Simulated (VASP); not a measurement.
# TiN (Fm-3m) in VASP: further runs, part 2 of 2

VASP 6.6.1. Earlier steps stand in the parts before.

## 3. Single point, LDA

INCAR reads:

```
SYSTEM = TiN
ALGO = Normal
EDIFF = 1E-6
ENCUT = 600
GGA = CA
GGA_COMPAT = .FALSE.
ISIF = 2
ISMEAR = 0
LASPH = .TRUE.
LCHARG = .FALSE.
LREAL = .FALSE.
LWAVE = .FALSE.
NBANDS = 16
NELM = 120
PREC = Accurate
SIGMA = 0.1
```

KPOINTS reads:

```
k-points
0
G
  18 18 18
  0 0 0
```

POSCAR reads:

```
TiN
1.0
    0.0000000000      2.0858878534      2.0858878534
    2.0858878534      0.0000000000      2.0858878534
    2.0858878534      2.0858878534      0.0000000000
Ti N
1 1
Direct
    0.0000000000      0.0000000000      0.0000000000
    0.5000000000      0.5000000000      0.5000000000
```

Potentials or basis: VASP PAW LDA potentials, release 64 (Ti_sv, N).

Launch:

```console
$ cat potpaw_LDA.64/Ti_sv/POTCAR potpaw_LDA.64/N/POTCAR > POTCAR
$ mpirun -np 1 vasp_std > vasp.out
```

OUTCAR:

```text
SYSTEM = TiN
   EDIFF = 1E-6
   ENCUT = 600
   GGA = CA
   ISIF = 2
   ISMEAR = 0
   LASPH = .TRUE.
   LREAL = .FALSE.
   NELM = 120
   PREC = Accurate

 ion  position               nearest neighbor table
   1  0.000  0.000  0.000-   2 2.09   2 2.09   2 2.09   2 2.09   2 2.09   2 2.09
   2  0.500  0.500  0.500-   1 2.09   1 2.09   1 2.09   1 2.09   1 2.09   1 2.09

  LATTYP: Found a face centered cubic cell.
 ALAT       =     4.1717757068

  Lattice vectors:

 A1 = (   0.0000000000,   2.0858878534,   2.0858878534)
 A2 = (   2.0858878534,   0.0000000000,   2.0858878534)
 A3 = (   2.0858878534,   2.0858878534,   0.0000000000)

Analysis of symmetry for initial positions (statically):
=====================================================================
 Subroutine PRICEL returns:
 Original cell was already a primitive cell.

 Routine SETGRP: Setting up the symmetry group for a
 face centered cubic supercell.

 Subroutine GETGRP returns: Found 48 space group operations
 (whereof 48 operations were pure point group operations)
 out of a pool of 48 trial point group operations.

The static configuration has the point symmetry O_h .

Analysis of symmetry for dynamics (positions and initial velocities):
=====================================================================
 Subroutine PRICEL returns:
 Original cell was already a primitive cell.

 Routine SETGRP: Setting up the symmetry group for a
 face centered cubic supercell.

 Subroutine GETGRP returns: Found 48 space group operations
 (whereof 48 operations were pure point group operations)
 out of a pool of 48 trial point group operations.

The dynamic configuration has the point symmetry O_h .

 Subroutine INISYM returns: Found 48 space group operations
 (whereof 48 operations are pure point group operations),
 and found     1 'primitive' translations

----------------------------------------------------------------------------------------

                                     Primitive cell

  volume of cell :      18.1511

  direct lattice vectors                    reciprocal lattice vectors
     0.000000000  2.085887853  2.085887853    -0.239706080  0.239706080  0.239706080
     2.085887853  0.000000000  2.085887853     0.239706080 -0.239706080  0.239706080
     2.085887853  2.085887853  0.000000000     0.239706080  0.239706080 -0.239706080

  length of vectors
     2.949890892  2.949890892  2.949890892     0.415183109  0.415183109  0.415183109

  position of ions in fractional coordinates (direct lattice)
     0.000000000  0.000000000  0.000000000
     0.500000000  0.500000000  0.500000000

  ion indices of the primitive-cell ions
   primitive index   ion index
                 1           1
                 2           2

----------------------------------------------------------------------------------------

 KPOINTS: k-points

Automatic generation of k-mesh.
 Grid dimensions read from file:
 generate k-points for:   18   18   18

 Generating k-lattice:

  Cartesian coordinates                     Fractional coordinates (reciprocal lattice)
    -0.013317004  0.013317004  0.013317004     0.055555556  0.000000000  0.000000000
     0.013317004 -0.013317004  0.013317004     0.000000000  0.055555556  0.000000000
     0.013317004  0.013317004 -0.013317004     0.000000000  0.000000000  0.055555556

  Length of vectors
     0.023065728  0.023065728  0.023065728

  Shift w.r.t. Gamma in fractional coordinates (k-lattice)
     0.000000000  0.000000000  0.000000000

 Subroutine IBZKPT returns following result:
 ===========================================

 Found    195 irreducible k-points:

 Following reciprocal coordinates:
            Coordinates               Weight
  0.000000  0.000000  0.000000      1.000000
  0.055556  0.000000  0.000000      8.000000
  0.111111  0.000000  0.000000      8.000000
  0.166667  0.000000  0.000000      8.000000
  0.222222  0.000000  0.000000      8.000000
  0.277778  0.000000  0.000000      8.000000
[... 16 lines left out ...]
 -0.277778  0.055556  0.000000     24.000000
 -0.222222  0.055556  0.000000     24.000000
 [... further k-points ...]
   k-points           NKPTS =    195   k-points in BZ     NKDIM =    195   number of bands    NBANDS=     16
   number of dos      NEDOS =    301   number of ions     NIONS =      2
   total plane-waves  NPLWV =  13824
   dimension x,y,z NGX =    24 NGY =   24 NGZ =   24
   dimension x,y,z NGXF=    48 NGYF=   48 NGZF=   48
   ions per type =               1   1
   NGX,Y,Z   is equivalent  to a cutoff of  13.53, 13.53, 13.53 a.u.
   NGXF,Y,Z  is equivalent  to a cutoff of  27.05, 27.05, 27.05 a.u.
 SYSTEM =  TiN
   PREC   = accura    normal or accurate (medium, high low for compatibility)
   ISTART =      0    job   : 0-new  1-cont  2-samecut
   ICHARG =      2    charge: 1-file 2-atom 10-const
   ISPIN  =      1    spin polarized calculation?
   LNONCOLLINEAR =      F non collinear calculations
   LSORBIT =      F    spin-orbit coupling
   LASPH  =      T    aspherical Exc in radial PAW
   ENCUT  =  600.0 eV  44.10 Ry    6.64 a.u.   5.89  5.89  5.89*2*pi/ulx,y,z
   NELM   =    120;   NELMIN=  2; NELMDL= -5     # of ELM steps
   EDIFF  = 0.1E-05   stopping-criterion for ELM
   LREAL  =      F    real-space projection
   EDIFFG = 0.1E-04   stopping-criterion for IOM
   NSW    =      0    number of steps for IOM
   IBRION =     -1    ionic relax: 0-MD 1-quasi-New 2-CG
   NFREE  =      0    steps in history (QN), initial steepest desc. (CG)
   ISIF   =      2    stress and relaxation
   ISYM   =      2    0-nonsym 1-usesym 2-fastsym
   POTIM  = 0.5000    time-step for ionic-motion
   TEBEG  =    0.0;   TEEND  =   0.0 temperature during run
   PSTRESS=    0.0 pullay stress
   NELECT =      17.0000    total number of electrons
   NUPDOWN=      -1.0000    fix difference up-down
   EMIN   =  10.00;   EMAX   =-10.00  energy-range for DOS
   EFERMI =   0.00;   METHOD = LEGACY
   ISMEAR =     0;   SIGMA  =   0.10  broadening in eV -4-tet -1-fermi 0-gaus
   EFERMI_NEDOS =   21; number of points for ismear=-14 and -15
   IALGO  =     38    algorithm
   IMIX   =      4    mixing-type and parameters
     AMIX     =   0.40;   BMIX     =  1.00
     AMIX_MAG =   1.60;   BMIX_MAG =  1.00
  volume/ion in A,a.u.               =       9.08        61.24
  Fermi-wavevector in a.u.,A,eV,Ry     =   1.601733  3.026837 34.906418  2.565549
  Thomas-Fermi vector in A             =   2.698665
   LORBIT       =      0    0 simple, 1 ext, 2 COOP (PROOUT), +10 PAW based schemes
   GGA     = CA    functional components
   LHFCALC =     F    Hartree Fock is set to
   AEXX    =    0.0000 exact exchange contribution
   IVDW    =     0    specifies the selected vdW correction
   LEPSILON=     F    determine dielectric tensor
   LRPA    =     F    only Hartree local field effects (RPA)
 non-spin polarized calculation
 Gauss-broadening in eV      SIGMA  =   0.10
  energy-cutoff  :      600.00
  volume of cell :       18.15
 maximum number of plane-waves:       620
   NGX = 11   NGY = 11   NGZ = 11

 number of electron      16.9999996 magnetization

 Free energy of the ion-electron system (eV)
  ---------------------------------------------------
  ext. energy  EPLUGINS =         0.00000000
  ---------------------------------------------------
  free energy    TOTEN  =       -21.67364308 eV

  energy without entropy =      -21.66979330  energy(sigma->0) =      -21.67171819

 E-fermi :  11.8595     XC(G=0): -13.6469

 val. band max:       11.8242336832   @ k =   0.5000   0.2222   0.0000
 cond. band min:      11.8667001220   @ k =   0.1111   0.0556   0.0000
 fundamental gap:      0.0424664388
 Fermi energy:        11.8594970016

 k-point     1 :       0.0000    0.0000    0.0000
  band No.  band energies     occupation
      1     -45.2075      2.00000
      2     -21.5230      2.00000
      3     -21.5230      2.00000
      4     -21.5230      2.00000
      5      -5.2663      2.00000
      6       9.8057      2.00000
[... 8 lines left out ...]
     15      25.1971      0.00000
     16      32.3462      0.00000
[... 419 lines left out ...]
 k-point    24 :      -0.2222    0.0556    0.0000
  band No.  band energies     occupation
      1     -45.1447      2.00000
      2     -21.9144      2.00000
      3     -21.5819      2.00000
      4     -21.5444      2.00000
      5      -4.1142      2.00000
      6       6.2449      2.00000
[... 8 lines left out ...]
     15      25.2545      0.00000
     16      29.5013      0.00000

 [... further k-points ...]

------------------------ aborting loop because EDIFF is reached ----------------------------------------

  FORCE on cell =-STRESS in cart. coord.  units (eV):
  Direction    XX          YY          ZZ          XY          YZ          ZX
  --------------------------------------------------------------------------------------
  -------------------------------------------------------------------------------------
  Total        0.1087580      0.1087580      0.1087580      0.0000000      0.0000000      0.0000000
  in kB        9.5999515      9.5999515      9.5999515      0.0000000      0.0000000      0.0000000
  external PRESSURE =       9.5999515 kB  Pullay stress =       0.0000000 kB

 VOLUME and BASIS-vectors are now :
 -----------------------------------------------------------------------------
  energy-cutoff  :      600.00
  volume of cell :       18.15
      direct lattice vectors                 reciprocal lattice vectors
     0.000000000  2.085887853  2.085887853    -0.239706080  0.239706080  0.239706080
     2.085887853  0.000000000  2.085887853     0.239706080 -0.239706080  0.239706080
     2.085887853  2.085887853  0.000000000     0.239706080  0.239706080 -0.239706080

 POSITION                                       TOTAL-FORCE (eV/Angst)
 -----------------------------------------------------------------------------------
      0.00000      0.00000      0.00000        -0.000000     -0.000000      0.000000
      2.08589      2.08589      2.08589         0.000000      0.000000     -0.000000
 -----------------------------------------------------------------------------------
    total drift:                                0.000000     -0.000000     -0.000000

  FREE ENERGIE OF THE ION-ELECTRON SYSTEM (eV)
  ---------------------------------------------------
  free  energy   TOTEN  =       -21.6736430760 eV

  energy  without entropy=      -21.6697933015  energy(sigma->0) =      -21.67171819
```

OSZICAR:

```text
N       E                     dE             d eps       ncg     rms          rms(c)
DAV:   1     0.137296123563E+03    0.13730E+03   -0.90771E+03  6264   0.139E+03
DAV:   2    -0.186936759401E+02   -0.15599E+03   -0.14661E+03  6928   0.362E+02
DAV:   3    -0.265414659369E+02   -0.78478E+01   -0.77772E+01  7976   0.820E+01
DAV:   4    -0.267218295397E+02   -0.18036E+00   -0.18016E+00  7672   0.116E+01
DAV:   5    -0.267258210400E+02   -0.39915E-02   -0.39914E-02  7368   0.152E+00    0.190E+01
DAV:   6    -0.220949959281E+02    0.46308E+01   -0.12710E+01  8200   0.543E+01    0.711E+00
DAV:   7    -0.217217817217E+02    0.37321E+00   -0.15591E+00  7568   0.160E+01    0.528E+00
DAV:   8    -0.218710647749E+02   -0.14928E+00   -0.87444E-01  8960   0.135E+01    0.567E+00
DAV:   9    -0.216827412173E+02    0.18832E+00   -0.24617E-01  7448   0.784E+00    0.144E+00
DAV:  10    -0.216762033465E+02    0.65379E-02   -0.32996E-02  7576   0.210E+00    0.343E-01
DAV:  11    -0.216737137172E+02    0.24896E-02   -0.49054E-03  7320   0.676E-01    0.161E-01
DAV:  12    -0.216737193755E+02   -0.56584E-05   -0.42738E-04  6824   0.211E-01    0.101E-01
DAV:  13    -0.216736506739E+02    0.68702E-04   -0.26320E-04  7152   0.264E-01    0.182E-02
DAV:  14    -0.216736445086E+02    0.61653E-05   -0.13098E-05  6952   0.423E-02    0.118E-02
DAV:  15    -0.216736432062E+02    0.13024E-05   -0.32829E-06  8112   0.222E-02    0.964E-03
DAV:  16    -0.216736430760E+02    0.13019E-06   -0.50628E-07  4208   0.743E-03
   1 F= -.21673643E+02 E0= -.21671718E+02  d E =-.384977E-02
```

It took 36 s on 1 thread of Intel Xeon 8481C, shared host; peak memory 0.18 GiB.

Results:

* Free energy: -21.6736 eV
* Pressure: 1.0 GPa
* Band gap on the k mesh: zero (an odd number of electrons rules out a gap without spin polarisation)

Caveat: an odd number of electrons without spin polarisation forces a metal; a magnetic or distorted state may lie lower.

The gap in the log of VASP goes by the Fermi energy; the results here count the filled bands.